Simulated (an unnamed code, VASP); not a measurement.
One calculation of Si3HS, two programs

```
Si S H
1.0
     3.86786    0.00000    0.00000
    -1.93393    3.34967    0.00000
     0.00000    0.00000   25.80575
Si S H
6 2 2
Direct
  0.01098 0.00591 0.36268
  0.67704 0.33896 0.39296
  0.66674 0.33337 0.48470
  0.33327 0.66664 0.51530
  0.32296 0.66104 0.60704
  0.98903 0.99409 0.63732
  0.94114 0.97007 0.72118
  0.05886 0.02992 0.27882
  0.34192 0.16987 0.72989
  0.65807 0.83013 0.27011
```

Alike in both runs: functional PBE; k mesh 9 × 9 × 1; occupations gaussian, width 0.03 eV; no spin polarisation.

The unnamed code relaxed the structure, and its values are those at the end. VASP's run is a single point on that final structure, the one shown.

|  | VASP | unnamed code |
| --- | --- | --- |
| version | VASP 6.6.1 | unnamed code |
| potentials or method | VASP PAW PBE potentials, release 64 (Si, S, H), cutoff 400 eV | scalar-relativistic, plane waves, PAW |
| valence electrons in the cell | 38 | 38 |

The unnamed code gave:

```
gap on the k mesh at the Fermi level (eV) : 0.74
least direct gap on the mesh (eV)         : 1.27
rms of the force components (eV/Å)        : 0.004
```

Question: Estimate VASP's values.

Answer: gap on the k mesh at the Fermi level (eV): 0.75; least direct gap on the mesh (eV): 1.28; rms of the force components (eV/Å): 0.016.

How long it took:

- unnamed code: 12 min of wall time on 2 threads of an Arm Neoverse N1, started by `dft run input.yaml --threads 2 --pin off --max-ram 5120MiB --backend cpu --events-out ev --progress --plain --runs-dir out`.

Each run was timed once on a shared host, so it is rough. The unnamed code's time covers its whole relaxation, of 10 steps. The unnamed code was a development build.
